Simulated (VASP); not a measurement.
# HgTe in VASP: further runs

The runs below take HgTe through single point, with PBE+D3(BJ).

All numbers are computed with VASP 6.6.1; they aren't measurements. Logs are shortened: lines on timing, memory, paths and dates and some standing lists are left out, and cuts for length are marked.

### Step 1. The cell of the first run

The cell holds a slab with vacuum, 2 atoms: a = 4.694 Å, b = 4.694 Å, c = 28.000 Å, α = 90.00°, β = 90.00°, γ = 120.00°.

### Step 2. Single point, PBE+D3(BJ)

File INCAR:

```
SYSTEM = HgTe
PREC = Accurate
ENCUT = 400
EDIFF = 1E-6
ISMEAR = 0
SIGMA = 0.01
LREAL = .False.
LASPH = .True.
NELM = 120
ALGO = Normal
ISIF = 2
LWAVE = .False.
LCHARG = .True.
LDIPOL = .True.
IDIPOL = 3
DIPOL = 0.5 0.5 0.500
GGA = PE
IVDW = 12
LELF = .True.
LVHAR = .True.
LVACPOTAV = .True.
NBANDS = 16
GGA_COMPAT = .False.
NELMDL = -8
```

File KPOINTS:

```
regular mesh
0
Gamma
  9 9 1
  0 0 0
```

File POSCAR:

```
HgTe
1.0
    4.6943266119      0.0000000000      0.0000000000
   -2.3471633059      4.0654060995      0.0000000000
    0.0000000000      0.0000000000     28.0000000000
Hg Te
1 1
Direct
    0.3333333333      0.6666666667      0.5099374535
    0.6666666667      0.3333333333      0.4900625465
```

Potentials or basis: VASP PAW PBE potentials, release 64 (Hg, Te).

Command:

```
$ cat potpaw_PBE.64/Hg/POTCAR potpaw_PBE.64/Te/POTCAR > POTCAR
$ mpirun -np 1 vasp_std > vasp.out
```

OUTCAR:

```text
SYSTEM = HgTe
   PREC = Accurate
   ENCUT = 400
   EDIFF = 1E-6
   ISMEAR = 0
   LREAL = .False.
   LASPH = .True.
   NELM = 120
   ISIF = 2
   GGA = PE
   IVDW = 12
   NELMDL = -8
 IVDW          = 12

 ion  position               nearest neighbor table
   1  0.333  0.667  0.510-   2 2.77   2 2.77   2 2.77
   2  0.667  0.333  0.490-   1 2.77   1 2.77   1 2.77

  LATTYP: Found a hexagonal cell.
 ALAT       =     4.6943266119
 C/A-ratio  =     5.9646467566

  Lattice vectors:

 A1 = (   4.6943266119,   0.0000000000,   0.0000000000)
 A2 = (  -2.3471633059,   4.0654060995,   0.0000000000)
 A3 = (   0.0000000000,   0.0000000000,  28.0000000000)

Analysis of symmetry for initial positions (statically):
=====================================================================
 Subroutine PRICEL returns:
 Original cell was already a primitive cell.

 Routine SETGRP: Setting up the symmetry group for a
 hexagonal supercell.

 Subroutine GETGRP returns: Found  6 space group operations
 (whereof  6 operations were pure point group operations)
 out of a pool of 24 trial point group operations.

The static configuration has the point symmetry C_3v.

Analysis of symmetry for dynamics (positions and initial velocities):
=====================================================================
 Subroutine PRICEL returns:
 Original cell was already a primitive cell.

 Routine SETGRP: Setting up the symmetry group for a
 hexagonal supercell.

 Subroutine GETGRP returns: Found  6 space group operations
 (whereof  6 operations were pure point group operations)
 out of a pool of 24 trial point group operations.

The dynamic configuration has the point symmetry C_3v.

 Subroutine INISYM returns: Found  6 space group operations
 (whereof  6 operations are pure point group operations),
 and found     1 'primitive' translations

----------------------------------------------------------------------------------------

                                     Primitive cell

  volume of cell :     534.3616

  direct lattice vectors                    reciprocal lattice vectors
     4.694326612  0.000000000  0.000000000     0.213023098  0.122988943  0.000000000
    -2.347163306  4.065406099  0.000000000     0.000000000  0.245977886  0.000000000
     0.000000000  0.000000000 28.000000000     0.000000000  0.000000000  0.035714286

  length of vectors
     4.694326612  4.694326612 28.000000000     0.245977886  0.245977886  0.035714286

  position of ions in fractional coordinates (direct lattice)
     0.333333333  0.666666667  0.509937454
     0.666666667  0.333333333  0.490062546

  ion indices of the primitive-cell ions
   primitive index   ion index
                 1           1
                 2           2

----------------------------------------------------------------------------------------

 KPOINTS: regular mesh

Automatic generation of k-mesh.
 Grid dimensions read from file:
 generate k-points for:    9    9    1

 Generating k-lattice:

  Cartesian coordinates                     Fractional coordinates (reciprocal lattice)
     0.023669233  0.013665438  0.000000000     0.111111111 -0.000000000  0.000000000
     0.000000000  0.027330876  0.000000000     0.000000000  0.111111111  0.000000000
     0.000000000  0.000000000  0.035714286     0.000000000  0.000000000  1.000000000

  Length of vectors
     0.027330876  0.027330876  0.035714286

  Shift w.r.t. Gamma in fractional coordinates (k-lattice)
     0.000000000  0.000000000  0.000000000

 Subroutine IBZKPT returns following result:
 ===========================================

 Found     12 irreducible k-points:

 Following reciprocal coordinates:
            Coordinates               Weight
  0.000000  0.000000  0.000000      1.000000
  0.111111 -0.000000  0.000000      6.000000
  0.222222 -0.000000  0.000000      6.000000
  0.333333  0.000000  0.000000      6.000000
  0.444444 -0.000000  0.000000      6.000000
  0.111111  0.111111  0.000000      6.000000
  0.222222  0.111111  0.000000     12.000000
  0.333333  0.111111  0.000000     12.000000
  0.444444  0.111111  0.000000      6.000000
  0.222222  0.222222  0.000000      6.000000
  0.333333  0.222222  0.000000     12.000000
  0.333333  0.333333  0.000000      2.000000
   k-points           NKPTS =     12   k-points in BZ     NKDIM =     12   number of bands    NBANDS=     16
   number of dos      NEDOS =    301   number of ions     NIONS =      2
   total plane-waves  NPLWV = 196608
   dimension x,y,z NGX =    32 NGY =   32 NGZ =  192
   dimension x,y,z NGXF=    64 NGYF=   64 NGZF=  384
   ions per type =               1   1
   NGX,Y,Z   is equivalent  to a cutoff of  11.33, 11.33, 11.40 a.u.
   NGXF,Y,Z  is equivalent  to a cutoff of  22.67, 22.67, 22.80 a.u.
 SYSTEM =  HgTe
   PREC   = accura    normal or accurate (medium, high low for compatibility)
   ISTART =      0    job   : 0-new  1-cont  2-samecut
   ICHARG =      2    charge: 1-file 2-atom 10-const
   ISPIN  =      1    spin polarized calculation?
   LNONCOLLINEAR =      F non collinear calculations
   LSORBIT =      F    spin-orbit coupling
   LASPH  =      T    aspherical Exc in radial PAW
   ENCUT  =  400.0 eV  29.40 Ry    5.42 a.u.   7.66  7.66 45.66*2*pi/ulx,y,z
   NELM   =    120;   NELMIN=  2; NELMDL= -8     # of ELM steps
   EDIFF  = 0.1E-05   stopping-criterion for ELM
   LREAL  =      F    real-space projection
   EDIFFG = 0.1E-04   stopping-criterion for IOM
   NSW    =      0    number of steps for IOM
   IBRION =     -1    ionic relax: 0-MD 1-quasi-New 2-CG
   NFREE  =      0    steps in history (QN), initial steepest desc. (CG)
   ISIF   =      2    stress and relaxation
   ISYM   =      2    0-nonsym 1-usesym 2-fastsym
   POTIM  = 0.5000    time-step for ionic-motion
   TEBEG  =    0.0;   TEEND  =   0.0 temperature during run
   PSTRESS=    0.0 pullay stress
   NELECT =      18.0000    total number of electrons
   NUPDOWN=      -1.0000    fix difference up-down
   EMIN   =  10.00;   EMAX   =-10.00  energy-range for DOS
   EFERMI =   0.00;   METHOD = LEGACY
   ISMEAR =     0;   SIGMA  =   0.01  broadening in eV -4-tet -1-fermi 0-gaus
   EFERMI_NEDOS =   21; number of points for ismear=-14 and -15
   IALGO  =     38    algorithm
   IMIX   =      4    mixing-type and parameters
     AMIX     =   0.40;   BMIX     =  1.00
     AMIX_MAG =   1.60;   BMIX_MAG =  1.00
  volume/ion in A,a.u.               =     267.18      1803.03
  Fermi-wavevector in a.u.,A,eV,Ry     =   0.528714  0.999124  3.803348  0.279538
  Thomas-Fermi vector in A             =   1.550473
   LORBIT       =      0    0 simple, 1 ext, 2 COOP (PROOUT), +10 PAW based schemes
   GGA     = PE    functional components
   LHFCALC =     F    Hartree Fock is set to
   AEXX    =    0.0000 exact exchange contribution
   IVDW    =    12    specifies the selected vdW correction
   LEPSILON=     F    determine dielectric tensor
   LRPA    =     F    only Hartree local field effects (RPA)
 non-spin polarized calculation
 Gauss-broadening in eV      SIGMA  =   0.01
  energy-cutoff  :      400.00
  volume of cell :      534.36
 maximum number of plane-waves:      9757
 NGX is ok and might be reduce to    32
   NGX = 15   NGY = 15   NGZ = 91

 dipolmoment           0.000000      0.000000      0.000000 electrons x Angstroem

 number of electron      17.9999996 magnetization

 dipolmoment           0.000000      0.000000     -0.047523 electrons x Angstroem

 Free energy of the ion-electron system (eV)
  ---------------------------------------------------
  ext. energy  EPLUGINS =         0.00000000
  ---------------------------------------------------
  free energy    TOTEN  =        -3.31490044 eV

  energy without entropy =       -3.31490044  energy(sigma->0) =       -3.31490044

 E-fermi :  -4.1264     XC(G=0):  -1.5227

 val. band max:       -4.2000974566   @ k =   0.0000   0.0000   0.0000
 cond. band min:      -4.0677563942   @ k =   0.0000   0.0000   0.0000
 fundamental gap:      0.1323410624
 Fermi energy:        -4.1263516410

 k-point     1 :       0.0000    0.0000    0.0000
  band No.  band energies     occupation
      1     -15.1538      2.00000
      2     -11.1130      2.00000
      3     -11.1130      2.00000
      4     -10.5022      2.00000
      5     -10.5022      2.00000
      6     -10.3715      2.00000
[... 8 lines left out ...]
     15       0.9957      0.00000
     16       1.2963      0.00000

 k-point     2 :       0.1111   -0.0000    0.0000
  band No.  band energies     occupation
      1     -15.1065      2.00000
      2     -11.0972      2.00000
      3     -11.0854      2.00000
      4     -10.5203      2.00000
      5     -10.5038      2.00000
      6     -10.3557      2.00000
[... 8 lines left out ...]
     15       1.3265      0.00000
     16       1.3812      0.00000

 k-point     3 :       0.2222   -0.0000    0.0000
  band No.  band energies     occupation
      1     -14.9829      2.00000
      2     -11.0358      2.00000
      3     -11.0132      2.00000
      4     -10.5570      2.00000
      5     -10.5076      2.00000
      6     -10.3219      2.00000
[... 8 lines left out ...]
     15       1.6431      0.00000
     16       2.0700      0.00000

 k-point     4 :       0.3333    0.0000    0.0000
  band No.  band energies     occupation
      1     -14.8347      2.00000
      2     -10.9263      2.00000
      3     -10.9099      2.00000
      4     -10.5873      2.00000
      5     -10.5110      2.00000
      6     -10.2793      2.00000
[... 8 lines left out ...]
     15       2.3234      0.00000
     16       2.5684      0.00000

 k-point     5 :       0.4444   -0.0000    0.0000
  band No.  band energies     occupation
      1     -14.7333      2.00000
      2     -10.8669      2.00000
      3     -10.7788      2.00000
      4     -10.5893      2.00000
      5     -10.5123      2.00000
      6     -10.2249      2.00000
[... 8 lines left out ...]
     15       2.8506      0.00000
     16       3.1053      0.00000

 k-point     6 :       0.1111    0.1111    0.0000
  band No.  band energies     occupation
      1     -15.0209      2.00000
      2     -11.0643      2.00000
      3     -11.0295      2.00000
      4     -10.5464      2.00000
      5     -10.5071      2.00000
      6     -10.3316      2.00000
[... 8 lines left out ...]
     15       1.5063      0.00000
     16       1.9340      0.00000

 k-point     7 :       0.2222    0.1111    0.0000
  band No.  band energies     occupation
      1     -14.8841      2.00000
      2     -10.9887      2.00000
      3     -10.9286      2.00000
      4     -10.5785      2.00000
      5     -10.5122      2.00000
      6     -10.2933      2.00000
[... 8 lines left out ...]
     15       1.8789      0.00000
     16       2.3627      0.00000

 k-point     8 :       0.3333    0.1111    0.0000
  band No.  band energies     occupation
      1     -14.7577      2.00000
      2     -10.8958      2.00000
      3     -10.8070      2.00000
      4     -10.5959      2.00000
      5     -10.5171      2.00000
      6     -10.2357      2.00000
[... 8 lines left out ...]
     15       2.5932      0.00000
     16       2.7182      0.00000

 k-point     9 :       0.4444    0.1111    0.0000
  band No.  band energies     occupation
      1     -14.7062      2.00000
      2     -10.8560      2.00000
      3     -10.7462      2.00000
      4     -10.5898      2.00000
      5     -10.5217      2.00000
      6     -10.1846      2.00000
[... 8 lines left out ...]
     15       3.1280      0.00000
     16       3.2269      0.00000

 k-point    10 :       0.2222    0.2222    0.0000
  band No.  band energies     occupation
      1     -14.7675      2.00000
      2     -10.9180      2.00000
      3     -10.8113      2.00000
      4     -10.5981      2.00000
      5     -10.5213      2.00000
      6     -10.2357      2.00000
[... 8 lines left out ...]
     15       2.3326      0.00000
     16       2.5121      0.00000

 k-point    11 :       0.3333    0.2222    0.0000
  band No.  band energies     occupation
      1     -14.6888      2.00000
      2     -10.8473      2.00000
      3     -10.7373      2.00000
      4     -10.6003      2.00000
      5     -10.5384      2.00000
      6     -10.1449      2.00000
[... 8 lines left out ...]
     15       2.9974      0.00000
     16       3.1147      0.00000

 k-point    12 :       0.3333    0.3333    0.0000
  band No.  band energies     occupation
      1     -14.6613      2.00000
      2     -10.8122      2.00000
      3     -10.7274      2.00000
      4     -10.5945      2.00000
      5     -10.5608      2.00000
      6     -10.0853      2.00000
[... 8 lines left out ...]
     15       3.1900      0.00000
     16       3.2278      0.00000

------------------------ aborting loop because EDIFF is reached ----------------------------------------

 Edisp (eV)   -0.31032

 E8    (eV) :    -0.1502

  FORCE on cell =-STRESS in cart. coord.  units (eV):
  Direction    XX          YY          ZZ          XY          YZ          ZX
  --------------------------------------------------------------------------------------
  -------------------------------------------------------------------------------------
  Total       0.03948     0.03948    -0.01687     0.00000    -0.00000     0.00000
  in kB       0.11837     0.11837    -0.05057     0.00000    -0.00000     0.00000
  external pressure =        0.06 kB  Pullay stress =        0.00 kB

 VOLUME and BASIS-vectors are now :
 -----------------------------------------------------------------------------
  energy-cutoff  :      400.00
  volume of cell :      534.36
      direct lattice vectors                 reciprocal lattice vectors
     4.694326612  0.000000000  0.000000000     0.213023098  0.122988943  0.000000000
    -2.347163306  4.065406099  0.000000000     0.000000000  0.245977886  0.000000000
     0.000000000  0.000000000 28.000000000     0.000000000  0.000000000  0.035714286

 POSITION                                       TOTAL-FORCE (eV/Angst)
 -----------------------------------------------------------------------------------
     -0.00000      2.71027     14.27825         0.000000      0.000000      0.008073
      2.34716      1.35514     13.72175        -0.000000     -0.000000     -0.008073
 -----------------------------------------------------------------------------------
    total drift:                                0.000000     -0.000000     -0.000164

  FREE ENERGIE OF THE ION-ELECTRON SYSTEM (eV)
  ---------------------------------------------------
  free  energy   TOTEN  =        -3.6252196849 eV

  energy  without entropy=       -3.6252196849  energy(sigma->0) =       -3.62521968

 vacuum level on the upper side and lower side of the slab         0.757         1.207
```

Wall time 3 min (1 thread of Intel Xeon (Emerald Rapids), shared host); peak memory 0.49 GiB.

Results:

* Free energy: -3.6252 eV
* Largest force: 0.008 eV/Å
* Band gap on the k mesh: 0.13 eV
* Dispersion energy per atom: -0.155 eV

Forces in eV/Å, atoms in the order of the input:
```
Hg   0.000  0.000  0.008
Te   0.000  0.000 -0.008
```

Caveat: spin-orbit coupling is left out, which moves the levels of the heavy elements.

### Step 3. Single point, PBE+D3(BJ) (biaxial strain -0.040, then relaxed in part)

File INCAR:

```
PREC = Accurate ; ENCUT = 400
EDIFF = 1E-6 ; ISMEAR = 0
SIGMA = 0.01 ; LREAL = False
LASPH = True ; NELM = 120
ALGO = Normal ; ISIF = 2
LWAVE = False ; LCHARG = False
LDIPOL = True ; IDIPOL = 3
DIPOL = 0.5 0.5 0.500 ; GGA = PE
IVDW = 12 ; NBANDS = 16
GGA_COMPAT = False ; NELMDL = -8
```

File KPOINTS:

```
regular mesh
0
Gamma
  9 9 1
```

File POSCAR:

```
HgTe
1.0
    4.5065535474      0.0000000000      0.0000000000
   -2.2532767737      3.9027898556      0.0000000000
    0.0000000000      0.0000000000     28.0000000000
Hg Te
1 1
Direct
    0.3333333333      0.6666666667      0.5133766824
    0.6666666667      0.3333333333      0.4866233176
```

Potentials or basis: VASP PAW PBE potentials, release 64 (Hg, Te).

Command:

```
$ cat potpaw_PBE.64/Hg/POTCAR potpaw_PBE.64/Te/POTCAR > POTCAR
$ mpirun -np 1 vasp_std > vasp.out
```

Wall time 2.8 min (1 thread of Intel Xeon 8481C, shared host); peak memory 0.46 GiB.

Results (log left out):

```
Free energy                : -3.5390 eV
Largest force              : 0.015 eV/Å
Band gap on the k mesh     : 0.59 eV
Dispersion energy per atom : -0.172 eV
```

Forces on the atoms (eV/Å):
```
Hg   0.000  0.000  0.015
Te   0.000  0.000 -0.015
```

Levels at points of the mesh, in eV from the valence-band top:
| k point | band 7 | band 8 | band 9 | band 10 | band 11 | band 12 |
| --- | --- | --- | --- | --- | --- | --- |
| (0.00, 0.00, 0.00) | -2.74 | 0.00 | 0.00 | 0.59 | 3.22 | 4.51 |

Caveat: the cell differs from its parent crystal (biaxial strain -0.040, then relaxed in part); spin-orbit coupling is left out, which moves the levels of the heavy elements.

### Step 4. Single point, PBE+D3(BJ) (biaxial strain +0.070, then relaxed in part)

INCAR is that of step 3.

File KPOINTS:

```
Automatic mesh
0
Gamma
  9 9 1
```

File POSCAR:

```
HgTe
1.0
    5.0229294747      0.0000000000      0.0000000000
   -2.5114647373      4.3499845265      0.0000000000
    0.0000000000      0.0000000000     28.0000000000
Hg Te
1 1
Direct
    0.3333333333      0.6666666667      0.5039688300
    0.6666666667      0.3333333333      0.4960311700
```

Command:

```
$ cat potpaw_PBE.64/Hg/POTCAR potpaw_PBE.64/Te/POTCAR > POTCAR
$ mpirun -np 1 vasp_std > vasp.out
```

Run time: 2.7 min. Hardware: 1 thread of Intel Xeon 8481C, shared host; peak memory 0.58 GiB.

Results (log left out):

```yaml
Free_energy: -3.4372 eV
Band_gap_on_the_k_mesh: zero (bands 9 and 10 overlap by 0.08 eV)
Dispersion_energy_per_atom: -0.130 eV
```

Forces on the atoms (eV/Å):
```
Hg   0.000  0.000 -0.003
Te   0.000  0.000  0.003
```

Levels at points of the mesh, in eV from the Fermi level:
```csv
k point,band 7,band 8,band 9,band 10,band 11,band 12
"(0.00, 0.00, 0.00)",-1.27,-0.52,-0.08,-0.08,4.71,5.12
```

Caveat: the cell differs from its parent crystal (biaxial strain +0.070, then relaxed in part); spin-orbit coupling is left out, which moves the levels of the heavy elements.

### Step 5. Summary

```csv
cell,gap on the mesh (eV),largest force (eV/Å)
"a = 4.694, b = 4.694, c = 28.000 Å, angles 90.0, 90.0, 120.0°, 2 atoms, atomic positions A",0.13,0.01
"a = 4.507, b = 4.507, c = 28.000 Å, angles 90.0, 90.0, 120.0°, 2 atoms, atomic positions B",0.59,0.02
"a = 5.023, b = 5.023, c = 28.000 Å, angles 90.0, 90.0, 120.0°, 2 atoms, atomic positions C",none,-
```

Alike in all rows: task single point; level PBE+D3(BJ); potentials or basis VASP PAW PBE potentials, release 64 (Hg, Te); no spin polarisation; k mesh 9 × 9 × 1; cutoff (eV) 400; smearing gaussian 0.01 eV.

Caveats: spin-orbit coupling is left out, which moves the levels of the heavy elements.

Total energies depend on the potentials used, so only differences within one code and one set of settings carry meaning.

The gap in the log of VASP goes by the Fermi energy; the results here count the filled bands.